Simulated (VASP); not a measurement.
# GaN in VASP: single point with revPBE+D3(BJ)

Aim: the single point of GaN with revPBE+D3(BJ).

Everything below comes from runs of VASP 6.6.1. Logs are shortened: lines on timing, memory, paths and dates and some standing lists are left out, and cuts for length are marked.

## Step 1: The cell of the first run

The cell holds a slab with vacuum, 2 atoms: a = 3.259 Å, b = 3.259 Å, c = 21.320 Å, α = 90.00°, β = 90.00°, γ = 120.00°.

## Step 2: Single point, revPBE+D3(BJ)

INCAR reads:

```
PREC = Accurate
ENCUT = 520
EDIFF = 1E-6
ISMEAR = 0
SIGMA = 0.04
LREAL = F
LASPH = T
NELM = 120
ALGO = Normal
ISIF = 2
LWAVE = F
LCHARG = F
LDIPOL = T
IDIPOL = 3
DIPOL = 0.5 0.5 0.639
GGA = RE
IVDW = 12
NBANDS = 16
GGA_COMPAT = F
NELMDL = -8
```

KPOINTS reads:

```
Automatic mesh
0
Gamma
  12 12 1
```

POSCAR reads:

```
GaN
1.0
    3.2588584372      0.0000000000      0.0000000000
   -1.6294292186      2.8222541939      0.0000000000
    0.0000000000      0.0000000000     21.3200000000
Ga N
1 1
Direct
    0.3333333333      0.6666666667      0.6372677850
    0.0000000000      0.0000000000      0.6401268004
```

Potentials or basis: VASP PAW PBE potentials, release 64 (Ga_d, N).

The run is started by

```
$ cat potpaw_PBE.64/Ga_d/POTCAR potpaw_PBE.64/N/POTCAR > POTCAR
$ mpirun -np 1 vasp_std > vasp.out
```

OUTCAR:

```text
PREC = Accurate
   ENCUT = 520
   EDIFF = 1E-6
   ISMEAR = 0
   LREAL = F
   LASPH = T
   NELM = 120
   ISIF = 2
   GGA = RE
   IVDW = 12
   NELMDL = -8
 IVDW          = 12

 ion  position               nearest neighbor table
   1  0.333  0.667  0.637-   2 1.88   2 1.88   2 1.88
   2  0.000  0.000  0.640-   1 1.88   1 1.88   1 1.88

  LATTYP: Found a hexagonal cell.
 ALAT       =     3.2588584372
 C/A-ratio  =     6.5421681889

  Lattice vectors:

 A1 = (   3.2588584372,   0.0000000000,   0.0000000000)
 A2 = (  -1.6294292186,   2.8222541939,   0.0000000000)
 A3 = (   0.0000000000,   0.0000000000,  21.3200000000)

Analysis of symmetry for initial positions (statically):
=====================================================================
 Subroutine PRICEL returns:
 Original cell was already a primitive cell.

 Routine SETGRP: Setting up the symmetry group for a
 hexagonal supercell.

 Subroutine GETGRP returns: Found  6 space group operations
 (whereof  6 operations were pure point group operations)
 out of a pool of 24 trial point group operations.

The static configuration has the point symmetry C_3v.

Analysis of symmetry for dynamics (positions and initial velocities):
=====================================================================
 Subroutine PRICEL returns:
 Original cell was already a primitive cell.

 Routine SETGRP: Setting up the symmetry group for a
 hexagonal supercell.

 Subroutine GETGRP returns: Found  6 space group operations
 (whereof  6 operations were pure point group operations)
 out of a pool of 24 trial point group operations.

The dynamic configuration has the point symmetry C_3v.

 Subroutine INISYM returns: Found  6 space group operations
 (whereof  6 operations are pure point group operations),
 and found     1 'primitive' translations

----------------------------------------------------------------------------------------

                                     Primitive cell

  volume of cell :     196.0870

  direct lattice vectors                    reciprocal lattice vectors
     3.258858437  0.000000000  0.000000000     0.306855919  0.177163347  0.000000000
    -1.629429219  2.822254194  0.000000000     0.000000000  0.354326695  0.000000000
     0.000000000  0.000000000 21.320000000     0.000000000  0.000000000  0.046904315

  length of vectors
     3.258858437  3.258858437 21.320000000     0.354326695  0.354326695  0.046904315

  position of ions in fractional coordinates (direct lattice)
     0.333333333  0.666666667  0.637267785
[... 79 lines left out ...]
   ISYM   =      2    0-nonsym 1-usesym 2-fastsym
   POTIM  = 0.5000    time-step for ionic-motion
   TEBEG  =    0.0;   TEEND  =   0.0 temperature during run
   PSTRESS=    0.0 pullay stress
   NELECT =      18.0000    total number of electrons
   NUPDOWN=      -1.0000    fix difference up-down
   EMIN   =  10.00;   EMAX   =-10.00  energy-range for DOS
   EFERMI =   0.00;   METHOD = LEGACY
   ISMEAR =     0;   SIGMA  =   0.04  broadening in eV -4-tet -1-fermi 0-gaus
   EFERMI_NEDOS =   21; number of points for ismear=-14 and -15
   IALGO  =     38    algorithm
   IMIX   =      4    mixing-type and parameters
     AMIX     =   0.40;   BMIX     =  1.00
     AMIX_MAG =   1.60;   BMIX_MAG =  1.00
  volume/ion in A,a.u.               =      98.04       661.63
  Fermi-wavevector in a.u.,A,eV,Ry     =   0.738498  1.395559  7.420338  0.545379
  Thomas-Fermi vector in A             =   1.832435
   LORBIT       =      0    0 simple, 1 ext, 2 COOP (PROOUT), +10 PAW based schemes
   GGA     = RE    functional components
   LHFCALC =     F    Hartree Fock is set to
   AEXX    =    0.0000 exact exchange contribution
   IVDW    =    12    specifies the selected vdW correction
   LEPSILON=     F    determine dielectric tensor
   LRPA    =     F    only Hartree local field effects (RPA)
 non-spin polarized calculation
 Gauss-broadening in eV      SIGMA  =   0.04
  energy-cutoff  :      520.00
  volume of cell :      196.09
 maximum number of plane-waves:      5358
   NGX = 13   NGY = 13   NGZ = 79

 dipolmoment           0.000000      0.000000     -0.000000 electrons x Angstroem

 number of electron      18.0000003 magnetization

 dipolmoment           0.000000      0.000000      0.017579 electrons x Angstroem

 Free energy of the ion-electron system (eV)
  ---------------------------------------------------
  ext. energy  EPLUGINS =         0.00000000
  ---------------------------------------------------
  free energy    TOTEN  =       -10.87276079 eV

  energy without entropy =      -10.87276079  energy(sigma->0) =      -10.87276079

 E-fermi :  -3.8019     XC(G=0):  -2.0499

 val. band max:       -3.9848203192   @ k =   0.3333   0.3333   0.0000
 cond. band min:      -2.0428716291   @ k =   0.0000   0.0000   0.0000
 fundamental gap:      1.9419486901
 Fermi energy:        -3.8018914056

 k-point     1 :       0.0000    0.0000    0.0000
  band No.  band energies     occupation
      1     -19.1039      2.00000
      2     -17.3986      2.00000
      3     -17.3986      2.00000
      4     -17.2241      2.00000
      5     -17.2241      2.00000
      6     -16.5327      2.00000
[... 338 lines left out ...]
      3     -17.3111      2.00000
      4     -17.2711      2.00000
      5     -17.1380      2.00000
      6     -15.0514      2.00000
[... 8 lines left out ...]
     15       6.9107      0.00000
     16       7.0627      0.00000

------------------------ aborting loop because EDIFF is reached ----------------------------------------

 vacuum level on the upper side and lower side of the slab       (xc-potential included)        -0.053        -0.395

 Edisp (eV)   -0.34789

 E8    (eV) :    -0.2400

  FORCE on cell =-STRESS in cart. coord.  units (eV):
  Direction    XX          YY          ZZ          XY          YZ          ZX
  --------------------------------------------------------------------------------------
  -------------------------------------------------------------------------------------
  Total      -1.43453    -1.43453    -0.02319     0.00000     0.00000     0.00000
  in kB     -11.72121   -11.72121    -0.18952     0.00000     0.00000     0.00000
  external pressure =       -7.88 kB  Pullay stress =        0.00 kB

 VOLUME and BASIS-vectors are now :
 -----------------------------------------------------------------------------
  energy-cutoff  :      520.00
  volume of cell :      196.09
      direct lattice vectors                 reciprocal lattice vectors
     3.258858437  0.000000000  0.000000000     0.306855919  0.177163347  0.000000000
    -1.629429219  2.822254194  0.000000000     0.000000000  0.354326695  0.000000000
     0.000000000  0.000000000 21.320000000     0.000000000  0.000000000  0.046904315

 POSITION                                       TOTAL-FORCE (eV/Angst)
 -----------------------------------------------------------------------------------
     -0.00000      1.88150     13.58655         0.000000     -0.000000      0.214762
      0.00000      0.00000     13.64750        -0.000000      0.000000     -0.214762
 -----------------------------------------------------------------------------------
    total drift:                               -0.000003      0.000003      0.000443

  FREE ENERGIE OF THE ION-ELECTRON SYSTEM (eV)
  ---------------------------------------------------
  free  energy   TOTEN  =       -11.2206513832 eV

  energy  without entropy=      -11.2206513832  energy(sigma->0) =      -11.22065138

 vacuum level on the upper side and lower side of the slab         1.170         0.823
```

OSZICAR:

```text
N       E                     dE             d eps       ncg     rms          rms(c)
DAV:   1     0.112902657719E+03    0.11290E+03   -0.77538E+03   624   0.925E+02
DAV:   2     0.528704265116E+01   -0.10762E+03   -0.99301E+02   744   0.216E+02
DAV:   3    -0.128929168220E+02   -0.18180E+02   -0.17956E+02   736   0.846E+01
[... 17 lines left out ...]
DAV:  21    -0.108727289716E+02   -0.87275E-04   -0.69527E-06   616   0.119E-02    0.355E-03
DAV:  22    -0.108727527677E+02   -0.23796E-04   -0.15755E-06   568   0.996E-03    0.927E-04
DAV:  23    -0.108727574301E+02   -0.46624E-05   -0.21886E-07   552   0.413E-03    0.703E-04
DAV:  24    -0.108727600263E+02   -0.25962E-05   -0.12696E-07   480   0.203E-03    0.219E-04
DAV:  25    -0.108727607856E+02   -0.75935E-06   -0.45860E-08   560   0.259E-03
   1 F= -.11220651E+02 E0= -.11220651E+02  d E =-.258916E-12
```

stdout:

```text
POSCAR found type information on POSCAR GaN
 POSCAR found :  2 types and       2 ions
 scaLAPACK will be used
 -----------------------------------------------------------------------------
|                                                                             |
|                                                                             |
|     You enforced a specific xc type in the INCAR file but a different       |
|     I HOPE YOU KNOW WHAT YOU ARE DOING!                                     |
|                                                                             |
 -----------------------------------------------------------------------------

 LDA part: xc-table for (Slater+PW92), standard interpolation
 POSCAR, INCAR and KPOINTS ok, starting setup
 FFT: planning ... GRIDC
 FFT: planning ... GRID_SOFT
 FFT: planning ... GRID
 WAVECAR not read
 entering main loop
```

Wall time 35 s (1 thread of Intel Xeon 6975P-C (Granite Rapids), shared host); peak memory 0.3 GiB.

Results:

* Free energy: -11.2207 eV
* Largest force: 0.215 eV/Å
* Band gap on the k mesh: 1.94 eV (least direct gap 2.33 eV)
* Dispersion energy per atom: -0.174 eV

Forces on the atoms (eV/Å):
```
Ga   0.000  0.000  0.215
N    0.000  0.000 -0.215
```

Caveat: the PAW data sets were made with another functional, which shifts forces and pressure a little.
